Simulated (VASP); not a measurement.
# Si (a cell with a defect) in VASP: notebook

The runs below take Si (a cell with a defect) through single point, with LDA.

Program: VASP 6.6.1. These are calculated values, not measurements. Logs are shortened: lines on timing, memory, paths and dates and some standing lists are left out, and cuts for length are marked.

### 1 The cell of the first run

The cell holds a defect, 17 atoms: a = 7.679 Å, b = 7.679 Å, c = 7.679 Å, α = 60.00°, β = 60.00°, γ = 60.00°.

### 2 Single point, LDA

File INCAR:

```
PREC = Accurate
ENCUT = 400
EDIFF = 1E-6
ISMEAR = 0
SIGMA = 0.05
LREAL = False
LASPH = True
NELM = 120
ALGO = Normal
ISIF = 2
LWAVE = False
LCHARG = False
NELECT = 56.0
NBANDS = 48
GGA_COMPAT = False
```

File KPOINTS:

```
Automatic mesh
0
Gamma
  2 2 2
```

File POSCAR:

```
Si
1.0
    0.0000000000      5.4300000000      5.4300000000
    5.4300000000      0.0000000000      5.4300000000
    5.4300000000      5.4300000000      0.0000000000
Si
17
Direct
   -0.0060614180     -0.0065404236     -0.0073371087
    0.1172375691      0.1151219153      0.1146856354
    0.0011899632      0.0002455801      0.4807045120
    0.1226976980      0.1236402394      0.6156415285
    0.0013262431      0.4811428177      0.0004752302
    0.1228737569      0.6164877532      0.1233612339
    0.0072290055      0.4980109576      0.4977739411
    0.1366521179      0.6199480663      0.6201296501
    0.4833116943     -0.0000310313      0.0000137201
    0.6171130755      0.1232020258      0.1227241252
    0.4969987109      0.0088482505      0.4971906077
    0.6210402394      0.1359137201      0.6197356354
    0.4971823204      0.4976351750      0.0092401473
    0.6211874770      0.6197464088      0.1367132597
    0.5098992634      0.5090022099      0.5099027624
    0.6326649171      0.6343671271      0.6347032228
    0.8662644567      0.8641290976      0.8637469613
```

Potentials or basis: VASP PAW LDA potentials, release 64 (Si).

Launch:

```bash
$ cat potpaw_LDA.64/Si/POTCAR > POTCAR
$ mpirun -np 1 vasp_std > vasp.out
```

OUTCAR:

```text
PREC = Accurate
   ENCUT = 400
   EDIFF = 1E-6
   ISMEAR = 0
   LREAL = False
   LASPH = True
   NELM = 120
   ISIF = 2
   NELECT = 56.0

 ion  position               nearest neighbor table
   1  0.994  0.993  0.993-   2 2.30  10 2.36   6 2.36   4 2.36  17 2.42
   2  0.117  0.115  0.115-   3 2.30   5 2.30   9 2.30   1 2.30
   3  0.001  0.000  0.481-   2 2.30   4 2.38  12 2.39   8 2.39  17 2.40
   4  0.123  0.124  0.616-  11 2.35   7 2.35   1 2.36   3 2.38  17 2.80
   5  0.001  0.481  0.000-   2 2.30   6 2.38  14 2.39   8 2.39  17 2.40
   6  0.123  0.616  0.123-  13 2.35   7 2.35   1 2.36   5 2.38  17 2.80
   7  0.007  0.498  0.498-   8 2.34   4 2.35   6 2.35  16 2.35
   8  0.137  0.620  0.620-   7 2.34  15 2.35   5 2.39   3 2.39  17 2.66
   9  0.483  1.000  0.000-   2 2.30  10 2.38  12 2.39  14 2.39  17 2.40
  10  0.617  0.123  0.123-  11 2.35  13 2.35   1 2.36   9 2.38  17 2.81
  11  0.497  0.009  0.497-  12 2.34   4 2.35  10 2.35  16 2.35
  12  0.621  0.136  0.620-  11 2.34  15 2.35   3 2.39   9 2.39  17 2.66
  13  0.497  0.498  0.009-  14 2.34   6 2.35  10 2.35  16 2.35
  14  0.621  0.620  0.137-  13 2.34  15 2.35   5 2.39   9 2.39  17 2.67
  15  0.510  0.509  0.510-  16 2.34  12 2.35  14 2.35   8 2.35
  16  0.633  0.634  0.635-  15 2.34  13 2.35  11 2.35   7 2.35
  17  0.866  0.864  0.864-   9 2.40   5 2.40   3 2.40   1 2.42   8 2.66  12 2.66  14 2.67   4 2.80
                             6 2.80  10 2.81

  LATTYP: Found a face centered cubic cell.
 ALAT       =    10.8600000000

  Lattice vectors:

 A1 = (   0.0000000000,   5.4300000000,   5.4300000000)
 A2 = (   5.4300000000,   0.0000000000,   5.4300000000)
 A3 = (   5.4300000000,   5.4300000000,   0.0000000000)

Analysis of symmetry for initial positions (statically):
=====================================================================
 Subroutine PRICEL returns:
 Original cell was already a primitive cell.

 Routine SETGRP: Setting up the symmetry group for a
 face centered cubic supercell.

 Subroutine GETGRP returns: Found  1 space group operations
 (whereof  1 operations were pure point group operations)
 out of a pool of 48 trial point group operations.

The static configuration has the point symmetry C_1 .

Analysis of symmetry for dynamics (positions and initial velocities):
=====================================================================
 Subroutine PRICEL returns:
 Original cell was already a primitive cell.

 Routine SETGRP: Setting up the symmetry group for a
 face centered cubic supercell.

 Subroutine GETGRP returns: Found  1 space group operations
[... 123 lines left out ...]
   ISYM   =      2    0-nonsym 1-usesym 2-fastsym
   POTIM  = 0.5000    time-step for ionic-motion
   TEBEG  =    0.0;   TEEND  =   0.0 temperature during run
   PSTRESS=    0.0 pullay stress
   NELECT =      56.0000    total number of electrons
   NUPDOWN=      -1.0000    fix difference up-down
   EMIN   =  10.00;   EMAX   =-10.00  energy-range for DOS
   EFERMI =   0.00;   METHOD = LEGACY
   ISMEAR =     0;   SIGMA  =   0.05  broadening in eV -4-tet -1-fermi 0-gaus
   EFERMI_NEDOS =   21; number of points for ismear=-14 and -15
   IALGO  =     38    algorithm
   IMIX   =      4    mixing-type and parameters
     AMIX     =   0.40;   BMIX     =  1.00
     AMIX_MAG =   1.60;   BMIX_MAG =  1.00
  volume/ion in A,a.u.               =      18.84       127.11
  Fermi-wavevector in a.u.,A,eV,Ry     =   0.915506  1.730055 11.403730  0.838151
  Thomas-Fermi vector in A             =   2.040255
   LORBIT       =      0    0 simple, 1 ext, 2 COOP (PROOUT), +10 PAW based schemes
   GGA     = CA    functional components
   LHFCALC =     F    Hartree Fock is set to
   AEXX    =    0.0000 exact exchange contribution
   IVDW    =     0    specifies the selected vdW correction
   LEPSILON=     F    determine dielectric tensor
   LRPA    =     F    only Hartree local field effects (RPA)
 non-spin polarized calculation
 Gauss-broadening in eV      SIGMA  =   0.05
  energy-cutoff  :      400.00
  volume of cell :      320.21
 maximum number of plane-waves:      5817
   NGX = 25   NGY = 25   NGZ = 25

 number of electron      56.0000000 magnetization

 Free energy of the ion-electron system (eV)
  ---------------------------------------------------
  ext. energy  EPLUGINS =         0.00000000
  ---------------------------------------------------
  free energy    TOTEN  =      -163.92209216 eV

  energy without entropy =     -163.91194862  energy(sigma->0) =     -163.91702039

 E-fermi :   4.7977     XC(G=0):  -9.2522

 val. band max:        4.7056762773   @ k =   0.0000   0.0000   0.0000
 cond. band min:       4.8049438859   @ k =   0.0000   0.0000   0.0000
 fundamental gap:      0.0992676086
 Fermi energy:         4.7977362055

 k-point     1 :       0.0000    0.0000    0.0000
  band No.  band energies     occupation
      1      -6.3307      2.00000
      2      -3.8188      2.00000
      3      -3.6433      2.00000
      4      -3.6400      2.00000
      5      -3.5954      2.00000
      6      -2.9154      2.00000
[... 333 lines left out ...]
     39       9.0490      0.00000
     40       9.4341      0.00000
 [bands above 40 left out]

------------------------ aborting loop because EDIFF is reached ----------------------------------------

  FORCE on cell =-STRESS in cart. coord.  units (eV):
  Direction    XX          YY          ZZ          XY          YZ          ZX
  --------------------------------------------------------------------------------------
  -------------------------------------------------------------------------------------
  Total     -117.8021415   -117.8048404   -117.7981062      0.2115317      0.2136412      0.2039375
  in kB     -589.4327787   -589.4462825   -589.4125876      1.0584163      1.0689712      1.0204182
  external PRESSURE =    -589.4305496 kB  Pullay stress =       0.0000000 kB

 VOLUME and BASIS-vectors are now :
 -----------------------------------------------------------------------------
  energy-cutoff  :      400.00
  volume of cell :      320.21
      direct lattice vectors                 reciprocal lattice vectors
     0.000000000  5.430000000  5.430000000    -0.092081031  0.092081031  0.092081031
     5.430000000  0.000000000  5.430000000     0.092081031 -0.092081031  0.092081031
     5.430000000  5.430000000  0.000000000     0.092081031  0.092081031 -0.092081031

 POSITION                                       TOTAL-FORCE (eV/Angst)
 -----------------------------------------------------------------------------------
     10.78464     10.78725     10.79157         0.114986      0.106840      0.111745
      1.24786      1.25934      1.26171        -0.079367     -0.064872     -0.063381
      2.61156      2.61669      0.00780        -0.080209     -0.079210      0.184974
      4.01430      4.00918      1.33762        -0.106925     -0.107233     -0.084784
      2.61519      0.00978      2.61981        -0.076911      0.189277     -0.077309
      4.01738      1.33706      4.01473        -0.107937     -0.082373     -0.106282
[... 9 lines left out ...]
      6.89105      6.88181      6.87998         0.175297      0.167644      0.164668
      9.38237      9.39396      9.39604        -0.057845     -0.050206     -0.048814
 -----------------------------------------------------------------------------------
    total drift:                               -0.000200     -0.000172     -0.000137

  FREE ENERGIE OF THE ION-ELECTRON SYSTEM (eV)
  ---------------------------------------------------
  free  energy   TOTEN  =      -163.9220921586 eV

  energy  without entropy=     -163.9119486158  energy(sigma->0) =     -163.91702039
```

stdout:

```text
POSCAR found type information on POSCAR Si
 POSCAR found :  1 types and      17 ions
 scaLAPACK will be used
 -----------------------------------------------------------------------------
|                                                                             |
|                                                                             |
|     You have a (more or less) 'large supercell' and for larger cells it     |
|     might be more efficient to use real-space projection operators.         |
|     Therefore, try LREAL= Auto in the INCAR file.                           |
|     Mind: For very accurate calculation, you might also keep the            |
|     reciprocal projection scheme (i.e. LREAL=.FALSE.).                      |
|                                                                             |
 -----------------------------------------------------------------------------

 LDA part: xc-table for (Slater(with rela. corr.)+CA(PZ))
 , standard interpolation
 POSCAR, INCAR and KPOINTS ok, starting setup
 FFT: planning ... GRIDC
 FFT: planning ... GRID_SOFT
 FFT: planning ... GRID
 WAVECAR not read
 entering main loop
 the old and the new charge density differ
 old charge density:    68.00000 new   56.00000
    0.141E+01
```

Wall time 1.8 min (1 thread of Intel Xeon (Emerald Rapids), shared host); peak memory 0.27 GiB.

Results:

| Quantity | Value |
| --- | --- |
| Free energy | -163.9221 eV |
| Largest force | 0.293 eV/Å |

Forces in eV/Å, atoms in the order of the input:
```
Si   0.115  0.107  0.112
Si  -0.079 -0.065 -0.063
Si  -0.080 -0.079  0.185
Si  -0.107 -0.107 -0.085
Si  -0.077  0.189 -0.077
Si  -0.108 -0.082 -0.106
Si  -0.062 -0.034 -0.032
Si   0.196  0.004  0.003
Si   0.197 -0.077 -0.078
Si  -0.078 -0.106 -0.104
Si  -0.033 -0.077 -0.027
Si  -0.002  0.201  0.003
Si  -0.030 -0.026 -0.074
Si   0.000  0.004  0.203
Si   0.031  0.030  0.026
Si   0.175  0.168  0.165
Si  -0.058 -0.050 -0.049
```

Caveat: the k points lie up to 0.50 Å⁻¹ apart, too coarse for converged energies and pressures of a metal; the cell carries a net charge on a neutralising background, which shifts energy and pressure; the cell is charged against a uniform background, so pressure and absolute levels hang on convention.

### 3 Single point, LDA

File INCAR:

```
PREC = Accurate
ENCUT = 400
EDIFF = 1E-6
ISMEAR = 0
SIGMA = 0.05
LREAL = F
LASPH = T
NELM = 120
ALGO = Normal
ISIF = 2
LWAVE = F
LCHARG = F
NBANDS = 48
GGA_COMPAT = F
```

KPOINTS is that of step 2.

File POSCAR:

```
Si
1.0
    0.0000000000      5.4300000000      5.4300000000
    5.4300000000      0.0000000000      5.4300000000
    5.4300000000      5.4300000000      0.0000000000
Si
17
Direct
   -0.0115257827     -0.0117718232     -0.0116484346
    0.1134709945      0.1127811234      0.1129825967
    0.0070120626      0.0064306630      0.4808730203
    0.1256601289      0.1254264273      0.6148792818
    0.0070368324      0.4806688766      0.0066173112
    0.1256422652      0.6147417127      0.1256046961
    0.0104108656      0.4968171271      0.4970099448
    0.1469015654      0.6171531308      0.6173621547
    0.4813691529      0.0063654696      0.0065290055
    0.6150083794      0.1253588398      0.1255350829
    0.4970478821      0.0101802947      0.4969044199
    0.6177738490      0.1463926335      0.6171578269
    0.4970591160      0.4967425414      0.0103265193
    0.6178062615      0.6169790055      0.1465552486
    0.5151883978      0.5146767956      0.5148445672
    0.6399608656      0.6397490792      0.6398837017
    0.7776763352      0.7772330571      0.7773906998
```

Potentials or basis: VASP PAW LDA potentials, release 64 (Si).

Launch:

```bash
$ cat potpaw_LDA.64/Si/POTCAR > POTCAR
$ mpirun -np 1 vasp_std > vasp.out
```

OUTCAR:

```text
PREC = Accurate
   ENCUT = 400
   EDIFF = 1E-6
   ISMEAR = 0
   LREAL = F
   LASPH = T
   NELM = 120
   ISIF = 2

 ion  position               nearest neighbor table
   1  0.988  0.988  0.988-   2 2.35  10 2.35   4 2.35   6 2.35
   2  0.113  0.113  0.113-   5 2.32   3 2.32   9 2.32   1 2.35
   3  0.007  0.006  0.481-   2 2.32   4 2.33  12 2.44   8 2.44  17 2.54
   4  0.126  0.125  0.615-  11 2.33   7 2.33   3 2.33   1 2.35
   5  0.007  0.481  0.007-   2 2.32   6 2.33  14 2.44   8 2.44  17 2.54
   6  0.126  0.615  0.126-   7 2.33  13 2.33   5 2.33   1 2.35
[... 615 lines left out ...]
  Total        2.6538086      2.6437026      2.6464928     -1.1956571     -1.1973704     -1.1957519
  in kB       13.2785512     13.2279850     13.2419460     -5.9825696     -5.9911421     -5.9830438
  external PRESSURE =      13.2494941 kB  Pullay stress =       0.0000000 kB

 VOLUME and BASIS-vectors are now :
 -----------------------------------------------------------------------------
  energy-cutoff  :      400.00
  volume of cell :      320.21
      direct lattice vectors                 reciprocal lattice vectors
     0.000000000  5.430000000  5.430000000    -0.092081031  0.092081031  0.092081031
     5.430000000  0.000000000  5.430000000     0.092081031 -0.092081031  0.092081031
     5.430000000  5.430000000  0.000000000     0.092081031  0.092081031 -0.092081031

 POSITION                                       TOTAL-FORCE (eV/Angst)
 -----------------------------------------------------------------------------------
     10.73283     10.73416     10.73349         0.070665      0.073627      0.071692
      1.22590      1.22964      1.22855         0.064628      0.061207      0.061823
      2.64606      2.64922      0.07299         0.032289      0.032919     -0.008713
      4.01986      4.02113      1.36340         0.019543      0.020228      0.015087
      2.64596      0.07414      2.64824         0.033488     -0.008807      0.033346
      4.02008      1.36427      4.02028         0.018300      0.015495      0.020760
[... 9 lines left out ...]
      6.94841      6.94956      6.94883         0.006604      0.007932      0.006530
      8.44161      8.44401      8.44316        -0.390301     -0.389551     -0.390090
 -----------------------------------------------------------------------------------
    total drift:                               -0.000016     -0.000023     -0.000023

  FREE ENERGIE OF THE ION-ELECTRON SYSTEM (eV)
  ---------------------------------------------------
  free  energy   TOTEN  =       -97.3084024232 eV

  energy  without entropy=      -97.2972296279  energy(sigma->0) =      -97.30281603
```

stdout:

```text
POSCAR found type information on POSCAR Si
 POSCAR found :  1 types and      17 ions
 scaLAPACK will be used
 -----------------------------------------------------------------------------
|                                                                             |
|                                                                             |
|     You have a (more or less) 'large supercell' and for larger cells it     |
|     might be more efficient to use real-space projection operators.         |
|     Therefore, try LREAL= Auto in the INCAR file.                           |
|     Mind: For very accurate calculation, you might also keep the            |
|     reciprocal projection scheme (i.e. LREAL=.FALSE.).                      |
|                                                                             |
 -----------------------------------------------------------------------------

 LDA part: xc-table for (Slater(with rela. corr.)+CA(PZ))
 , standard interpolation
 POSCAR, INCAR and KPOINTS ok, starting setup
 FFT: planning ... GRIDC
 FFT: planning ... GRID_SOFT
 FFT: planning ... GRID
 WAVECAR not read
 entering main loop
```

Wall time 1.9 min (1 thread of Intel Xeon (Emerald Rapids), shared host); peak memory 0.27 GiB.

Results:

* Free energy: -97.3084 eV
* Pressure: 1.3 GPa
* Largest force: 0.675 eV/Å
* Band gap on the k mesh: zero (bands 34 and 35 overlap by 0.08 eV)

Forces in eV/Å, atoms in the order of the input:
```
Si   0.071  0.074  0.072
Si   0.065  0.061  0.062
Si   0.032  0.033 -0.009
Si   0.020  0.020  0.015
Si   0.033 -0.009  0.033
Si   0.018  0.015  0.021
Si   0.002  0.011  0.012
Si   0.048  0.025  0.025
Si  -0.008  0.033  0.032
Si   0.015  0.020  0.022
Si   0.011  0.004  0.013
Si   0.026  0.046  0.024
Si   0.012  0.013  0.004
Si   0.026  0.023  0.045
Si   0.012  0.011  0.012
Si   0.007  0.008  0.007
Si  -0.390 -0.390 -0.390
```

Caveat: the k points lie up to 0.50 Å⁻¹ apart.

[end of part 1 of 2]

The gap in the log of VASP goes by the Fermi energy; the results here count the filled bands.